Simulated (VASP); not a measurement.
# Ti (Immm) in VASP: single point with PBE

Aim: the single point of Ti with PBE.

Everything below comes from runs of VASP 6.6.1. Logs are shortened: lines on timing, memory, paths and dates and some standing lists are left out, and cuts for length are marked.

### Step 1. The cell of the first run

The structure is orthorhombic, space group Immm (No. 71). Conventional cell: a = 2.879 Å, b = 3.024 Å, c = 4.071 Å, α = 90.00°, β = 90.00°, γ = 90.00°. Ti (site symmetry mmm) has 12 Ti at 2.88 to 3.02 Å within 3.8 Å.

### Step 2. Single point, PBE (uniaxial strain along a: +4.0 %)

The input, INCAR:

```
ALGO     = Fast           # electronic algorithm
EDIFF    = 1E-6           # SCF threshold, eV
ENCUT    = 520            # plane-wave cutoff, eV
GGA      = PE             # functional
ISIF     = 2              # what is computed and relaxed
ISMEAR   = 0              # smearing method
LASPH    = True           # aspherical terms in the spheres
LCHARG   = False          # write CHGCAR
LREAL    = False          # projectors in reciprocal space
LWAVE    = False          # write WAVECAR
NBANDS   = 19             # bands
NELM     = 80             # most SCF steps
PREC     = Accurate       # precision mode
SIGMA    = 0.1            # smearing width, eV
```

The input, KPOINTS:

```
k-points
0
Gamma
  14 14 10
```

The input, POSCAR:

```
Ti
1.0
    2.1382582147      2.1382582147      0.0000000000
   -2.0354573390      2.0354573390      0.0000000000
    0.0000000000      0.0000000000      4.0709146779
Ti
2
Direct
    0.0000000000      0.0000000000      0.0000000000
    0.5000000000      0.5000000000      0.5000000000
```

Potentials or basis: VASP PAW PBE potentials, release 64 (Ti_sv).

Run with:

```bash
$ cat potpaw_PBE.64/Ti_sv/POTCAR > POTCAR
$ mpirun -np 1 vasp_std > vasp.out
```

OUTCAR:

```text
EDIFF = 1E-6
   ENCUT = 520
   GGA = PE
   ISIF = 2
   ISMEAR = 0
   LASPH = True
   LREAL = False
   NELM = 80
   PREC = Accurate

 ion  position               nearest neighbor table
   1  0.000  0.000  0.000-   2 2.92   2 2.92   2 2.92   2 2.92   2 2.92   2 2.92   2 2.92   2 2.92

   2  0.500  0.500  0.500-   1 2.92   1 2.92   1 2.92   1 2.92   1 2.92   1 2.92   1 2.92   1 2.92

  LATTYP: Found a simple orthorhombic cell.
 ALAT       =     2.8785713744
 B/A-ratio  =     1.0505050505
 C/A-ratio  =     1.4142135623

  Lattice vectors:

 A1 = (   2.0354573390,  -2.0354573390,   0.0000000000)
 A2 = (   2.1382582147,   2.1382582147,   0.0000000000)
 A3 = (   0.0000000000,   0.0000000000,   4.0709146779)

Analysis of symmetry for initial positions (statically):
=====================================================================
 Subroutine PRICEL returns following result:

  LATTYP: Found a body centered orthorhombic cell.
 ALAT       =     2.8785713744
 B/A-ratio  =     1.0505050505
 C/A-ratio  =     1.4142135623

  Lattice vectors:

 A1 = (   2.0868577768,   0.0514004378,  -2.0354573390)
 A2 = (  -2.0868577768,  -0.0514004378,  -2.0354573389)
 A3 = (   0.0514004378,   2.0868577768,   2.0354573389)

   2 primitive cells build up your supercell.

 Routine SETGRP: Setting up the symmetry group for a
 simple orthorhombic supercell.

 Subroutine GETGRP returns: Found  8 space group operations
 (whereof  8 operations were pure point group operations)
 out of a pool of  8 trial point group operations.

The static configuration has the point symmetry D_2h.

Analysis of symmetry for dynamics (positions and initial velocities):
=====================================================================
 Subroutine PRICEL returns following result:

  LATTYP: Found a body centered orthorhombic cell.
 ALAT       =     2.8785713744
 B/A-ratio  =     1.0505050505
 C/A-ratio  =     1.4142135623

  Lattice vectors:

 A1 = (   2.0868577768,   0.0514004378,  -2.0354573390)
 A2 = (  -2.0868577768,  -0.0514004378,  -2.0354573389)
 A3 = (   0.0514004378,   2.0868577768,   2.0354573389)

   2 primitive cells build up your supercell.

 Routine SETGRP: Setting up the symmetry group for a
 simple orthorhombic supercell.

 Subroutine GETGRP returns: Found  8 space group operations
 (whereof  8 operations were pure point group operations)
 out of a pool of  8 trial point group operations.

The dynamic configuration has the point symmetry D_2h.

 Subroutine INISYM returns: Found  8 space group operations
 (whereof  8 operations are pure point group operations),
 and found     2 'primitive' translations

----------------------------------------------------------------------------------------

                                     Primitive cell

  volume of cell :      17.7180

  direct lattice vectors                    reciprocal lattice vectors
     2.086857777  0.051400438 -2.035457339     0.233835183  0.233835183 -0.245645040
    -2.086857777 -0.051400438 -2.035457339    -0.245645040  0.245645040 -0.245645040
     0.051400438  2.086857777  2.035457339    -0.011809858  0.479480223  0.000000000

  length of vectors
     2.915596674  2.915596674  2.915596674     0.411945714  0.425469690  0.479625642

  position of ions in fractional coordinates (direct lattice)
     0.000000000  0.000000000  0.000000000

  ion indices of the primitive-cell ions
   primitive index   ion index
                 1           1

----------------------------------------------------------------------------------------

 KPOINTS: k-points

Automatic generation of k-mesh.
 Grid dimensions read from file:
 generate k-points for:   14   14   10

 Generating k-lattice:

  Cartesian coordinates                     Fractional coordinates (reciprocal lattice)
     0.016702513  0.016702513  0.000000000     0.071428571  0.000000000  0.000000000
    -0.017546074  0.017546074  0.000000000     0.000000000  0.071428571  0.000000000
     0.000000000  0.000000000  0.024564504     0.000000000  0.000000000  0.100000000

  Length of vectors
     0.023620920  0.024813896  0.024564504

  Shift w.r.t. Gamma in fractional coordinates (k-lattice)
     0.000000000  0.000000000  0.000000000

 Subroutine IBZKPT returns following result:
 ===========================================

 Found    384 irreducible k-points:

 Following reciprocal coordinates:
            Coordinates               Weight
  0.000000  0.000000  0.000000      1.000000
  0.071429  0.000000  0.000000      2.000000
  0.142857  0.000000  0.000000      2.000000
  0.214286  0.000000  0.000000      2.000000
  0.285714  0.000000  0.000000      2.000000
  0.357143  0.000000  0.000000      2.000000
[... 16 lines left out ...]
  0.428571  0.142857  0.000000      4.000000
  0.500000  0.142857  0.000000      2.000000
 [... further k-points ...]
   k-points           NKPTS =    384   k-points in BZ     NKDIM =    384   number of bands    NBANDS=     19
   number of dos      NEDOS =    301   number of ions     NIONS =      2
   total plane-waves  NPLWV =  17280
   dimension x,y,z NGX =    24 NGY =   24 NGZ =   30
   dimension x,y,z NGXF=    48 NGYF=   48 NGZF=   60
   ions per type =               2
   NGX,Y,Z   is equivalent  to a cutoff of  13.19, 13.86, 12.25 a.u.
   NGXF,Y,Z  is equivalent  to a cutoff of  26.39, 27.72, 24.50 a.u.
 SYSTEM =  unknown system
   PREC   = accura    normal or accurate (medium, high low for compatibility)
   ISTART =      0    job   : 0-new  1-cont  2-samecut
   ICHARG =      2    charge: 1-file 2-atom 10-const
   ISPIN  =      1    spin polarized calculation?
   LNONCOLLINEAR =      F non collinear calculations
   LSORBIT =      F    spin-orbit coupling
   LASPH  =      T    aspherical Exc in radial PAW
   ENCUT  =  520.0 eV  38.22 Ry    6.18 a.u.   5.62  5.35  7.57*2*pi/ulx,y,z
   NELM   =     80;   NELMIN=  2; NELMDL= -5     # of ELM steps
   EDIFF  = 0.1E-05   stopping-criterion for ELM
   LREAL  =      F    real-space projection
   EDIFFG = 0.1E-04   stopping-criterion for IOM
   NSW    =      0    number of steps for IOM
   IBRION =     -1    ionic relax: 0-MD 1-quasi-New 2-CG
   NFREE  =      0    steps in history (QN), initial steepest desc. (CG)
   ISIF   =      2    stress and relaxation
   ISYM   =      2    0-nonsym 1-usesym 2-fastsym
   POTIM  = 0.5000    time-step for ionic-motion
   TEBEG  =    0.0;   TEEND  =   0.0 temperature during run
   PSTRESS=    0.0 pullay stress
   NELECT =      24.0000    total number of electrons
   NUPDOWN=      -1.0000    fix difference up-down
   EMIN   =  10.00;   EMAX   =-10.00  energy-range for DOS
   EFERMI =   0.00;   METHOD = LEGACY
   ISMEAR =     0;   SIGMA  =   0.10  broadening in eV -4-tet -1-fermi 0-gaus
   EFERMI_NEDOS =   21; number of points for ismear=-14 and -15
   IALGO  =     68    algorithm
   IMIX   =      4    mixing-type and parameters
     AMIX     =   0.40;   BMIX     =  1.00
     AMIX_MAG =   1.60;   BMIX_MAG =  1.00
  volume/ion in A,a.u.               =      17.72       119.57
  Fermi-wavevector in a.u.,A,eV,Ry     =   1.437685  2.716831 28.122417  2.066939
  Thomas-Fermi vector in A             =   2.556736
   LORBIT       =      0    0 simple, 1 ext, 2 COOP (PROOUT), +10 PAW based schemes
   GGA     = PE    functional components
   LHFCALC =     F    Hartree Fock is set to
   AEXX    =    0.0000 exact exchange contribution
   IVDW    =     0    specifies the selected vdW correction
   LEPSILON=     F    determine dielectric tensor
   LRPA    =     F    only Hartree local field effects (RPA)
 non-spin polarized calculation
 RMM-DIIS sequential band-by-band and
 Gauss-broadening in eV      SIGMA  =   0.10
  energy-cutoff  :      520.00
  volume of cell :       35.44
 maximum number of plane-waves:       980
 NGX is ok and might be reduce to    24

 number of electron      24.0000010 magnetization

 Free energy of the ion-electron system (eV)
  ---------------------------------------------------
  ext. energy  EPLUGINS =         0.00000000
  ---------------------------------------------------
  free energy    TOTEN  =       -15.54312137 eV

  energy without entropy =      -15.52548379  energy(sigma->0) =      -15.53430258

 E-fermi :   8.0119     XC(G=0): -11.4042

 val. band max:        8.0101441817   @ k =   0.1429   0.2143   0.1000
 cond. band min:       8.0124510416   @ k =   0.4286   0.2857   0.4000
 fundamental gap:      0.0023068599
 Fermi energy:         8.0118826221

 k-point     1 :       0.0000    0.0000    0.0000
  band No.  band energies     occupation
      1     -48.7349      2.00000
      2     -48.5797      2.00000
      3     -25.2002      2.00000
      4     -24.8960      2.00000
      5     -24.8034      2.00000
      6     -24.6411      2.00000
[... 11 lines left out ...]
     18      11.4938      0.00000
     19      11.7624      0.00000

 k-point     2 :       0.0714    0.0000    0.0000
  band No.  band energies     occupation
      1     -48.7318      2.00000
      2     -48.5804      2.00000
      3     -25.1918      2.00000
      4     -24.9053      2.00000
      5     -24.7997      2.00000
      6     -24.6571      2.00000
[... 11 lines left out ...]
     18      11.4053      0.00000
     19      11.7303      0.00000

 k-point     3 :       0.1429    0.0000    0.0000
  band No.  band energies     occupation
      1     -48.7226      2.00000
      2     -48.5826      2.00000
      3     -25.1673      2.00000
      4     -24.9308      2.00000
      5     -24.7889      2.00000
      6     -24.7022      2.00000
[... 11 lines left out ...]
     18      11.1690      0.00000
     19      11.6295      0.00000

 k-point     4 :       0.2143    0.0000    0.0000
  band No.  band energies     occupation
      1     -48.7083      2.00000
      2     -48.5867      2.00000
      3     -25.1282      2.00000
      4     -24.9659      2.00000
      5     -24.7721      2.00000
      6     -24.7684      2.00000
[... 407 lines left out ...]
     18      11.2516      0.00000
     19      11.3305      0.00000

 k-point    23 :       0.4286    0.1429    0.0000
  band No.  band energies     occupation
      1     -48.6405      2.00000
      2     -48.6092      2.00000
      3     -25.0464      2.00000
      4     -24.9984      2.00000
      5     -24.9377      2.00000
      6     -24.8202      2.00000
[... 11 lines left out ...]
     18      11.0460      0.00000
     19      11.6611      0.00000

 k-point    24 :       0.5000    0.1429    0.0000
  band No.  band energies     occupation
      1     -48.6236      2.00000
      2     -48.6236      2.00000
      3     -25.0345      2.00000
      4     -25.0345      2.00000
      5     -24.8778      2.00000
      6     -24.8778      2.00000
[... 11 lines left out ...]
     18      10.7328      0.00000
     19      12.2128      0.00000

 [... further k-points ...]

------------------------ aborting loop because EDIFF is reached ----------------------------------------

  FORCE on cell =-STRESS in cart. coord.  units (eV):
  Direction    XX          YY          ZZ          XY          YZ          ZX
  --------------------------------------------------------------------------------------
  -------------------------------------------------------------------------------------
  Total       -0.5337176     -0.5337176     -0.4116664     -0.5785910      0.0000000      0.0000000
  in kB      -24.1311455    -24.1311455    -18.6128076    -26.1600240      0.0000000      0.0000000
  external PRESSURE =     -22.2916995 kB  Pullay stress =       0.0000000 kB

 VOLUME and BASIS-vectors are now :
 -----------------------------------------------------------------------------
  energy-cutoff  :      520.00
  volume of cell :       35.44
      direct lattice vectors                 reciprocal lattice vectors
     2.138258215  2.138258215  0.000000000     0.233835183  0.233835183  0.000000000
    -2.035457339  2.035457339  0.000000000    -0.245645040  0.245645040  0.000000000
     0.000000000  0.000000000  4.070914678     0.000000000  0.000000000  0.245645040

 POSITION                                       TOTAL-FORCE (eV/Angst)
 -----------------------------------------------------------------------------------
      0.00000      0.00000      0.00000         0.000000      0.000000      0.000000
      0.05140      2.08686      2.03546        -0.000000     -0.000000     -0.000000
 -----------------------------------------------------------------------------------
    total drift:                               -0.000000      0.000000     -0.000000

  FREE ENERGIE OF THE ION-ELECTRON SYSTEM (eV)
  ---------------------------------------------------
  free  energy   TOTEN  =       -15.5431213670 eV

  energy  without entropy=      -15.5254837889  energy(sigma->0) =      -15.53430258
```

It took 6.7 min on 1 thread of Intel Xeon Platinum 8259CL at 2.50GHz (Skylake/Cascade Lake), shared host; peak memory 0.31 GiB.

What came out:

| Quantity | Value |
| --- | --- |
| Free energy | -15.5431 eV |
| Pressure | -2.2 GPa |
| Band gap on the k mesh | zero (bands 12 and 13 overlap by 1.16 eV) |

Stress tensor (GPa, compression positive):
```
-2.41 -2.62  0.00
-2.62 -2.41  0.00
 0.00  0.00 -1.86
```

Caveat: the cell differs from its parent crystal (uniaxial strain along a: +4.0 %).
